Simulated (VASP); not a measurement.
# Al2O3 (R3m) in VASP: notebook

Al2O3 is run at these levels: PBE; tasks: single point.

All numbers are computed with VASP 6.6.1; they aren't measurements. Logs are shortened: lines on timing, memory, paths and dates and some standing lists are left out, and cuts for length are marked.

### 1 The cell of the first run

It takes space group R3m (No. 160, trigonal). Conventional cell: a = 3.007 Å, b = 3.007 Å, c = 17.348 Å, α = 90.00°, β = 90.00°, γ = 120.00°. Within 2.5 Å of Al (site symmetry 3m) lie 6 O at 1.90 to 2.07 Å. Al (site symmetry 3m) has 5 O at 1.74 to 1.97 Å within 2.3 Å. Within 2.3 Å of O (site symmetry 3m) lie 3 Al at 1.74 Å. Within 2.7 Å of O (site symmetry 3m) lie 4 Al at 1.90 to 1.93 Å and 6 O at 2.57 to 2.62 Å. O (site symmetry 3m) has 4 Al at 1.97 to 2.07 Å and 6 O at 2.57 to 2.60 Å within 2.7 Å.

### 2 Single point, PBE (atoms shifted along a free coordinate)

Input file INCAR:

```
SYSTEM = Al2O3
  PREC = Accurate
  ENCUT = 600
  EDIFF = 1E-6
  ISMEAR = 0
  SIGMA = 0.05
  LREAL = .FALSE.
  LASPH = .TRUE.
  NELM = 120
  ALGO = Normal
  ISIF = 2
  LWAVE = .FALSE.
  LCHARG = .FALSE.
  GGA = PE
  NBANDS = 20
  GGA_COMPAT = .FALSE.
```

Input file KPOINTS:

```
Automatic mesh
0
G
  9 9 9
  0 0 0
```

Input file POSCAR:

```
Al2O3
1.0
    1.5036122079      0.8681109130      5.7828244884
   -1.5036122079      0.8681109130      5.7828244884
    0.0000000000     -1.7362218259      5.7828244884
Al O
2 3
Direct
    0.7950331610      0.7950331610      0.7950331610
    0.3067749884      0.3067749884      0.3067749884
    0.9718328400      0.9718328400      0.9718328400
    0.4178835505      0.4178835505      0.4178835505
    0.1934781351      0.1934781351      0.1934781351
```

Potentials or basis: VASP PAW PBE potentials, release 64 (Al, O).

On the command line:

```bash
$ cat potpaw_PBE.64/Al/POTCAR potpaw_PBE.64/O/POTCAR > POTCAR
$ mpirun -np 1 vasp_std > vasp.out
```

OUTCAR:

```text
SYSTEM = Al2O3
   PREC = Accurate
   ENCUT = 600
   EDIFF = 1E-6
   ISMEAR = 0
   LREAL = .FALSE.
   LASPH = .TRUE.
   NELM = 120
   ISIF = 2
   GGA = PE

 ion  position               nearest neighbor table
   1  0.795  0.795  0.795-   4 1.90   4 1.90   4 1.90   5 2.07   5 2.07   5 2.07   2 3.20   2 3.20
                             2 3.20
   2  0.307  0.307  0.307-   3 1.74   3 1.74   3 1.74   4 1.93   5 1.97   1 3.20   1 3.20   1 3.20

   3  0.972  0.972  0.972-   2 1.74   2 1.74   2 1.74
   4  0.418  0.418  0.418-   1 1.90   1 1.90   1 1.90   2 1.93
   5  0.193  0.193  0.193-   2 1.97   1 2.07   1 2.07   1 2.07

  LATTYP: Found a trigonal (rhomboedric) cell.
 ALAT       =     6.0378411119
 COS(alpha) =     0.8759666935

  Lattice vectors:

 A1 = (   1.5036122079,   0.8681109130,   5.7828244884)
 A2 = (  -1.5036122079,   0.8681109130,   5.7828244884)
 A3 = (   0.0000000000,  -1.7362218259,   5.7828244884)

Analysis of symmetry for initial positions (statically):
=====================================================================
 Subroutine PRICEL returns:
 Original cell was already a primitive cell.

 Routine SETGRP: Setting up the symmetry group for a
 trigonal (rhombohedral) supercell.

 Subroutine GETGRP returns: Found  6 space group operations
 (whereof  6 operations were pure point group operations)
 out of a pool of 12 trial point group operations.

The static configuration has the point symmetry C_3v.

Analysis of symmetry for dynamics (positions and initial velocities):
=====================================================================
 Subroutine PRICEL returns:
 Original cell was already a primitive cell.

 Routine SETGRP: Setting up the symmetry group for a
 trigonal (rhombohedral) supercell.

 Subroutine GETGRP returns: Found  6 space group operations
 (whereof  6 operations were pure point group operations)
 out of a pool of 12 trial point group operations.

The dynamic configuration has the point symmetry C_3v.

 Subroutine INISYM returns: Found  6 space group operations
 (whereof  6 operations are pure point group operations),
 and found     1 'primitive' translations

----------------------------------------------------------------------------------------

                                     Primitive cell
[... 88 lines left out ...]
   PREC   = accura    normal or accurate (medium, high low for compatibility)
   ISTART =      0    job   : 0-new  1-cont  2-samecut
   ICHARG =      2    charge: 1-file 2-atom 10-const
   ISPIN  =      1    spin polarized calculation?
   LNONCOLLINEAR =      F non collinear calculations
   LSORBIT =      F    spin-orbit coupling
   LASPH  =      T    aspherical Exc in radial PAW
   ENCUT  =  600.0 eV  44.10 Ry    6.64 a.u.  12.06 12.06 12.06*2*pi/ulx,y,z
   NELM   =    120;   NELMIN=  2; NELMDL= -5     # of ELM steps
   EDIFF  = 0.1E-05   stopping-criterion for ELM
   LREAL  =      F    real-space projection
[... 7 lines left out ...]
   TEBEG  =    0.0;   TEEND  =   0.0 temperature during run
   PSTRESS=    0.0 pullay stress
   NELECT =      24.0000    total number of electrons
   NUPDOWN=      -1.0000    fix difference up-down
   EMIN   =  10.00;   EMAX   =-10.00  energy-range for DOS
   EFERMI =   0.00;   METHOD = LEGACY
   ISMEAR =     0;   SIGMA  =   0.05  broadening in eV -4-tet -1-fermi 0-gaus
   EFERMI_NEDOS =   21; number of points for ismear=-14 and -15
   IALGO  =     38    algorithm
   IMIX   =      4    mixing-type and parameters
     AMIX     =   0.40;   BMIX     =  1.00
     AMIX_MAG =   1.60;   BMIX_MAG =  1.00
  volume/ion in A,a.u.               =       9.06        61.13
  Fermi-wavevector in a.u.,A,eV,Ry     =   1.324782  2.503475 23.878875  1.755048
  Thomas-Fermi vector in A             =   2.454291
   LORBIT       =      0    0 simple, 1 ext, 2 COOP (PROOUT), +10 PAW based schemes
   GGA     = PE    functional components
   LHFCALC =     F    Hartree Fock is set to
   AEXX    =    0.0000 exact exchange contribution
   IVDW    =     0    specifies the selected vdW correction
   LEPSILON=     F    determine dielectric tensor
   LRPA    =     F    only Hartree local field effects (RPA)
 non-spin polarized calculation
 Gauss-broadening in eV      SIGMA  =   0.05
  energy-cutoff  :      600.00
  volume of cell :       45.29
 maximum number of plane-waves:      1535
   NGX = 25   NGY = 25   NGZ = 25

 number of electron      24.0000000 magnetization

 Free energy of the ion-electron system (eV)
  ---------------------------------------------------
  ext. energy  EPLUGINS =         0.00000000
  ---------------------------------------------------
  free energy    TOTEN  =       -36.46589227 eV

  energy without entropy =      -36.46589227  energy(sigma->0) =      -36.46589227

 E-fermi :   6.6172     XC(G=0): -11.3298

 val. band max:        6.3306027197   @ k =   0.0000   0.0000   0.0000
 cond. band min:      10.1626164488   @ k =   0.0000   0.0000   0.0000
 fundamental gap:      3.8320137291
 Fermi energy:         6.6171664932

 k-point     1 :       0.0000    0.0000    0.0000
  band No.  band energies     occupation
      1     -13.8111      2.00000
      2     -12.3252      2.00000
      3      -9.9438      2.00000
      4       0.8575      2.00000
      5       2.0670      2.00000
      6       2.2973      2.00000
[... 541 lines left out ...]
     19      20.0836      0.00000
     20      21.3557      0.00000

 [... further k-points ...]

------------------------ aborting loop because EDIFF is reached ----------------------------------------

  FORCE on cell =-STRESS in cart. coord.  units (eV):
  Direction    XX          YY          ZZ          XY          YZ          ZX
  --------------------------------------------------------------------------------------
  -------------------------------------------------------------------------------------
  Total        2.5334777      2.5334777      1.1101970      0.0000000      0.0000000      0.0000000
  in kB       89.6242116     89.6242116     39.2742864      0.0000000      0.0000000      0.0000000
  external PRESSURE =      72.8409032 kB  Pullay stress =       0.0000000 kB

 VOLUME and BASIS-vectors are now :
 -----------------------------------------------------------------------------
  energy-cutoff  :      600.00
  volume of cell :       45.29
      direct lattice vectors                 reciprocal lattice vectors
     1.503612208  0.868110913  5.782824488     0.332532549  0.191987757  0.057641959
    -1.503612208  0.868110913  5.782824488    -0.332532549  0.191987757  0.057641959
     0.000000000 -1.736221826  5.782824488     0.000000000 -0.383975513  0.057641959

 POSITION                                       TOTAL-FORCE (eV/Angst)
 -----------------------------------------------------------------------------------
      0.00000      0.00000     13.79261         0.000000      0.000000      4.476730
      0.00000      0.00000      5.32208         0.000000     -0.000000     -2.236987
      0.00000      0.00000     16.85982         0.000000      0.000000      0.870798
      0.00000      0.00000      7.24964         0.000000     -0.000000     -1.736264
      0.00000      0.00000      3.35655         0.000000     -0.000000     -1.374278
 -----------------------------------------------------------------------------------
    total drift:                               -0.000000     -0.000000     -0.000903

  FREE ENERGIE OF THE ION-ELECTRON SYSTEM (eV)
  ---------------------------------------------------
  free  energy   TOTEN  =       -36.4658922678 eV

  energy  without entropy=      -36.4658922678  energy(sigma->0) =      -36.46589227
```

OSZICAR:

```text
N       E                     dE             d eps       ncg     rms          rms(c)
DAV:   1     0.934273289965E+02    0.93427E+02   -0.13451E+04  3400   0.125E+03
DAV:   2    -0.359755609478E+02   -0.12940E+03   -0.12574E+03  3952   0.254E+02
DAV:   3    -0.412000731634E+02   -0.52245E+01   -0.52085E+01  4516   0.508E+01
DAV:   4    -0.412277257924E+02   -0.27653E-01   -0.27649E-01  4132   0.409E+00
DAV:   5    -0.412280150759E+02   -0.28928E-03   -0.28928E-03  4424   0.414E-01    0.131E+01
DAV:   6    -0.364865539610E+02    0.47415E+01   -0.15073E+01  3944   0.267E+01    0.465E+00
DAV:   7    -0.364732851760E+02    0.13269E-01   -0.42852E-01  4080   0.433E+00    0.247E+00
DAV:   8    -0.364625191072E+02    0.10766E-01   -0.43418E-02  4480   0.210E+00    0.755E-01
DAV:   9    -0.364653485230E+02   -0.28294E-02   -0.13777E-02  4568   0.104E+00    0.217E-01
DAV:  10    -0.364657575947E+02   -0.40907E-03   -0.11150E-03  3824   0.247E-01    0.115E-01
DAV:  11    -0.364658814560E+02   -0.12386E-03   -0.14120E-04  4036   0.108E-01    0.326E-02
DAV:  12    -0.364658917172E+02   -0.10261E-04   -0.27512E-05  4124   0.448E-02    0.824E-03
DAV:  13    -0.364658922678E+02   -0.55059E-06   -0.33351E-06  4144   0.150E-02
   1 F= -.36465892E+02 E0= -.36465892E+02  d E =-.210854E-18
```

Wall time 6.4 min (1 thread of Intel Xeon 8259CL, shared host); peak memory 0.34 GiB.

Results:

* Free energy: -36.4659 eV
* Pressure: 7.3 GPa
* Largest force: 4.477 eV/Å
* Band gap on the k mesh: 3.83 eV

Forces in eV/Å, atoms in the order of the input:
```
Al   0.000  0.000  4.477
Al   0.000  0.000 -2.237
O    0.000  0.000  0.871
O    0.000  0.000 -1.736
O    0.000  0.000 -1.374
```

Caveat: the cell differs from its parent crystal (atoms shifted along a free coordinate); the cell stands under pressure; an odd mesh through Γ misses points on the zone boundary, where band edges can lie; forces of over 1 eV/Å act on the atoms, so gaps and moduli don't describe the material at rest.

### 3 Single point, PBE (atoms shifted along a free coordinate)

Input file INCAR:

```
SYSTEM = Al2O3
PREC = Accurate
ENCUT = 600
EDIFF = 1E-6
ISMEAR = 0
SIGMA = 0.05
LREAL = .False.
LASPH = .True.
NELM = 120
ALGO = Normal
ISIF = 2
LWAVE = .False.
LCHARG = .False.
GGA = PE
NBANDS = 20
GGA_COMPAT = .False.
```

Input file KPOINTS:

```
regular mesh
0
Gamma
  9 9 9
  0 0 0
```

POSCAR: that of step 2 with these lines changed.

```diff
@@ -8,3 +8,3 @@
 Direct
-    0.7950331610      0.7950331610      0.7950331610
+    0.7990319293      0.7990319293      0.7990319293
     0.3067749884      0.3067749884      0.3067749884
```

Potentials or basis: VASP PAW PBE potentials, release 64 (Al, O).

On the command line:

```bash
$ cat potpaw_PBE.64/Al/POTCAR potpaw_PBE.64/O/POTCAR > POTCAR
$ mpirun -np 1 vasp_std > vasp.out
```

It took 6.3 min on 1 thread of Intel Xeon 8259CL, shared host; peak memory 0.33 GiB.

Results (log left out):

| Property | Result |
| --- | --- |
| Free energy | -36.7264 eV |
| Pressure | 6.4 GPa |
| Largest force | 3.021 eV/Å |
| Band gap on the k mesh | 4.03 eV |

Forces in eV/Å, atoms in the order of the input:
```
Al   0.000  0.000  3.021
Al   0.000  0.000 -1.496
O    0.000  0.000  0.591
O    0.000  0.000 -1.158
O    0.000  0.000 -0.957
```

Stress tensor (GPa, compression positive):
```
7.13 0.00 0.00
0.00 7.13 0.00
0.00 0.00 5.01
```

Levels at points of the mesh, in eV from the valence-band top:
```csv
k point,band 10,band 11,band 12,band 13,band 14,band 15
"(0.00, 0.00, 0.00)",-0.45,-0.45,0.00,4.03,7.50,8.04
```

Caveat: the cell differs from its parent crystal (atoms shifted along a free coordinate); the cell stands under pressure; an odd mesh through Γ misses points on the zone boundary, where band edges can lie; forces of over 1 eV/Å act on the atoms, so gaps and moduli don't describe the material at rest.

### 4 Single point, PBE (atoms shifted along a free coordinate)

Input file INCAR:

```
SYSTEM = Al2O3
  ALGO = Normal
  EDIFF = 1E-6
  ENCUT = 600
  GGA = PE
  GGA_COMPAT = .FALSE.
  ISIF = 2
  ISMEAR = 0
  LASPH = .TRUE.
  LCHARG = .FALSE.
  LREAL = .FALSE.
  LWAVE = .FALSE.
  NBANDS = 20
  NELM = 120
  PREC = Accurate
  SIGMA = 0.05
```

Input file KPOINTS:

```
k-points
0
G
  9 9 9
  0 0 0
```

POSCAR: that of step 3 with these lines changed.

```diff
@@ -8,3 +8,3 @@
 Direct
-    0.7990319293      0.7990319293      0.7990319293
+    0.8070294660      0.8070294660      0.8070294660
     0.3067749884      0.3067749884      0.3067749884
```

On the command line:

```bash
$ cat potpaw_PBE.64/Al/POTCAR potpaw_PBE.64/O/POTCAR > POTCAR
$ mpirun -np 1 vasp_std > vasp.out
```

Wall time 6.1 min (1 thread of Intel Xeon 8259CL, shared host); peak memory 0.33 GiB.

Results (log left out):

- Free energy: -36.9360 eV
- Pressure: 5.8 GPa
- Largest force: 0.066 eV/Å
- Band gap on the k mesh: 4.25 eV

Forces in eV/Å, atoms in the order of the input:
```
Al   0.000  0.000 -0.006
Al   0.000  0.000 -0.007
O    0.000  0.000 -0.006
O    0.000  0.000 -0.048
O    0.000  0.000  0.066
```

Stress tensor (GPa, compression positive):
```
6.23 0.00 0.00
0.00 6.23 0.00
0.00 0.00 4.95
```

Levels at points of the mesh, in eV from the valence-band top:
| k point | band 8 | band 9 | band 10 | band 11 | band 12 | band 13 | band 14 | band 15 | band 16 | band 17 |
| --- | --- | --- | --- | --- | --- | --- | --- | --- | --- | --- |
| (0.00, 0.00, 0.00) | -1.88 | -1.88 | -1.00 | -1.00 | 0.00 | 4.25 | 7.67 | 7.82 | 12.50 | 12.50 |

Caveat: the cell differs from its parent crystal (atoms shifted along a free coordinate); the cell stands under pressure; an odd mesh through Γ misses points on the zone boundary, where band edges can lie.

### 5 Single point, PBE (atoms shifted along a free coordinate)

Input file INCAR:

```
  ALGO = Normal
  EDIFF = 1E-6
  ENCUT = 600
  GGA = PE
  GGA_COMPAT = False
  ISIF = 2
  ISMEAR = 0
  LASPH = True
  LCHARG = False
  LREAL = False
  LWAVE = False
  NBANDS = 20
  NELM = 120
  PREC = Accurate
  SIGMA = 0.05
```

Input file KPOINTS:

```
k-points
0
Gamma
  9 9 9
```

POSCAR: that of step 4 with these lines changed.

```diff
@@ -8,3 +8,3 @@
 Direct
-    0.8070294660      0.8070294660      0.8070294660
+    0.8150270027      0.8150270027      0.8150270027
     0.3067749884      0.3067749884      0.3067749884
```

Potentials or basis: VASP PAW PBE potentials, release 64 (Al, O).

On the command line:

```bash
$ cat potpaw_PBE.64/Al/POTCAR potpaw_PBE.64/O/POTCAR > POTCAR
$ mpirun -np 1 vasp_std > vasp.out
```

OUTCAR:

```text
EDIFF = 1E-6
   ENCUT = 600
   GGA = PE
   ISIF = 2
   ISMEAR = 0
   LASPH = True
   LREAL = False
   NELM = 120
   PREC = Accurate

 ion  position               nearest neighbor table
   1  0.815  0.815  0.815-   5 1.90   5 1.90   5 1.90   4 2.06   4 2.06   4 2.06   2 3.25   2 3.25
                             2 3.25
   2  0.307  0.307  0.307-   3 1.74   3 1.74   3 1.74   4 1.93   5 1.97   1 3.25   1 3.25   1 3.25

   3  0.972  0.972  0.972-   2 1.74   2 1.74   2 1.74
   4  0.418  0.418  0.418-   2 1.93   1 2.06   1 2.06   1 2.06
   5  0.193  0.193  0.193-   1 1.90   1 1.90   1 1.90   2 1.97

  LATTYP: Found a trigonal (rhomboedric) cell.
 ALAT       =     6.0378411119
 COS(alpha) =     0.8759666935

  Lattice vectors:

 A1 = (   1.5036122079,   0.8681109130,   5.7828244884)
 A2 = (  -1.5036122079,   0.8681109130,   5.7828244884)
 A3 = (   0.0000000000,  -1.7362218259,   5.7828244884)

Analysis of symmetry for initial positions (statically):
=====================================================================
 Subroutine PRICEL returns:
[... 177 lines left out ...]
 E-fermi :   6.4717     XC(G=0): -11.3212

 val. band max:        6.2546175257   @ k =   0.0000   0.0000   0.0000
 cond. band min:      10.4793538513   @ k =   0.0000   0.0000   0.0000
 fundamental gap:      4.2247363256
 Fermi energy:         6.4717331921

 k-point     1 :       0.0000    0.0000    0.0000
  band No.  band energies     occupation
      1     -13.7330      2.00000
      2     -12.1179      2.00000
      3     -10.2176      2.00000
      4       1.0812      2.00000
      5       1.8864      2.00000
      6       2.2481      2.00000
[... 541 lines left out ...]
     19      19.9644      0.00000
     20      21.4938      0.00000

 [... further k-points ...]

------------------------ aborting loop because EDIFF is reached ----------------------------------------

  FORCE on cell =-STRESS in cart. coord.  units (eV):
  Direction    XX          YY          ZZ          XY          YZ          ZX
  --------------------------------------------------------------------------------------
  -------------------------------------------------------------------------------------
  Total        2.5777988      2.5777988      0.5137135      0.0000000      0.0000000      0.0000000
  in kB       91.1921137     91.1921137     18.1731109      0.0000000      0.0000000      0.0000000
  external PRESSURE =      66.8524461 kB  Pullay stress =       0.0000000 kB

 VOLUME and BASIS-vectors are now :
 -----------------------------------------------------------------------------
  energy-cutoff  :      600.00
  volume of cell :       45.29
      direct lattice vectors                 reciprocal lattice vectors
     1.503612208  0.868110913  5.782824488     0.332532549  0.191987757  0.057641959
    -1.503612208  0.868110913  5.782824488    -0.332532549  0.191987757  0.057641959
     0.000000000 -1.736221826  5.782824488     0.000000000 -0.383975513  0.057641959

 POSITION                                       TOTAL-FORCE (eV/Angst)
 -----------------------------------------------------------------------------------
      0.00000      0.00000     14.13947         0.000000     -0.000000     -2.916519
      0.00000      0.00000      5.32208         0.000000      0.000000      1.476479
      0.00000      0.00000     16.85982         0.000000     -0.000000     -0.651115
      0.00000      0.00000      7.24964         0.000000      0.000000      0.863717
      0.00000      0.00000      3.35655         0.000000      0.000000      1.227437
 -----------------------------------------------------------------------------------
    total drift:                                0.000000     -0.000000     -0.000016

  FREE ENERGIE OF THE ION-ELECTRON SYSTEM (eV)
  ---------------------------------------------------
  free  energy   TOTEN  =       -36.7301312162 eV

  energy  without entropy=      -36.7301312162  energy(sigma->0) =      -36.73013122
```

stdout:

```text
POSCAR found type information on POSCAR AlO
 POSCAR found :  2 types and       5 ions
 scaLAPACK will be used
 LDA part: xc-table for (Slater+PW92), standard interpolation
 POSCAR, INCAR and KPOINTS ok, starting setup
 FFT: planning ... GRIDC
 FFT: planning ... GRID_SOFT
 FFT: planning ... GRID
 WAVECAR not read
 entering main loop
```

Wall time 6.3 min (1 thread of Intel Xeon 8259CL, shared host); peak memory 0.33 GiB.

Results:

| Quantity | Value |
| --- | --- |
| Free energy | -36.7301 eV |
| Pressure | 6.7 GPa |
| Largest force | 2.917 eV/Å |
| Band gap on the k mesh | 4.22 eV |

Forces on the atoms (eV/Å):
```
Al   0.000  0.000 -2.917
Al   0.000  0.000  1.476
O    0.000  0.000 -0.651
O    0.000  0.000  0.864
O    0.000  0.000  1.227
```

Stress tensor (GPa, compression positive):
```
9.12 0.00 0.00
0.00 9.12 0.00
0.00 0.00 1.82
```

Caveat: the cell differs from its parent crystal (atoms shifted along a free coordinate); the cell stands under pressure; an odd mesh through Γ misses points on the zone boundary, where band edges can lie; forces of over 1 eV/Å act on the atoms, so gaps and moduli don't describe the material at rest.

### 6 Summary

```tsv
cell	gap on the mesh (eV)	pressure (GPa)	largest force (eV/Å)
as given, atomic positions A	3.83	7.3	4.48
as given, atomic positions B	4.03	6.4	3.02
as given, atomic positions C	4.25	5.8	0.07
as given, atomic positions D	4.22	6.7	2.92
```

Alike in all rows: task single point; level PBE; potentials or basis VASP PAW PBE potentials, release 64 (Al, O); no spin polarisation; k mesh 9 × 9 × 9; cutoff (eV) 600; smearing gaussian 0.05 eV.

Caveats: the cell stands under pressure; an odd mesh through Γ misses points on the zone boundary, where band edges can lie; forces of over 1 eV/Å act on the atoms, so gaps and moduli don't describe the material at rest (at least some runs).

Total energies depend on the potentials used, so only differences within one code and one set of settings carry meaning.
